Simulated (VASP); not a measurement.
Wanted: the native input for a VASP 6.6.1 run.

```yaml
Task: electric field gradients
Functional: PBE
Potentials_or_basis: VASP PAW PBE potentials, release 64 (Hg)
Cutoff: 520 eV
k_mesh: 12 × 12 × 12
Occupations: fermi-dirac, width 0.05 eV
Spin: no spin polarisation
Dipole_correction: no
Further_INCAR_settings: ALGO = Normal; EDIFF = 1e-08; NBANDS = 12
```

The structure of Hg lies in POSCAR:

```
Hg
1.0
    3.0936050160      0.0000000000      0.0000000000
    0.0000000000      3.0936050160      0.0000000000
    0.0000000000      0.0000000000      3.0936050160
Hg
1
Direct
    0.0000000000      0.0000000000      0.0000000000
```

The input as run:

INCAR

```
SYSTEM = Hg
ALGO     = Normal         ! electronic algorithm
EDIFF    = 1E-8           ! SCF threshold, eV
ENCUT    = 520            ! plane-wave cutoff, eV
GGA      = PE             ! functional
ISIF     = 2              ! what is computed and relaxed
ISMEAR   = -1             ! smearing method
LASPH    = .TRUE.         ! aspherical terms in the spheres
LCHARG   = .FALSE.        ! write CHGCAR
LEFG     = .TRUE.       
LREAL    = .FALSE.        ! projectors in reciprocal space
LWAVE    = .FALSE.        ! write WAVECAR
NBANDS   = 12             ! bands
NELM     = 100            ! most SCF steps
PREC     = Accurate       ! precision mode
SIGMA    = 0.05           ! smearing width, eV
```

KPOINTS

```
k-points
0
G
  12 12 12
  0 0 0
```

Potentials or basis: VASP PAW PBE potentials, release 64 (Hg).

Run with:

```bash
$ cat potpaw_PBE.64/Hg/POTCAR > POTCAR
$ mpirun -np 1 vasp_std > vasp.out
```

It gave:

```
Pressure                                : 0.1 GPa
Band gap on the k mesh                  : zero (bands 6 and 7 overlap by 5.07 eV)
Largest electric field gradient by atom : zero within the noise of the run
```

Caveat: spin-orbit coupling is left out, which moves the levels of the heavy elements.

It took 6.1 s on 1 thread of Intel(R) Xeon(R) 6975P-C (Granite Rapids) (shared host), peak memory 0.15 GiB.
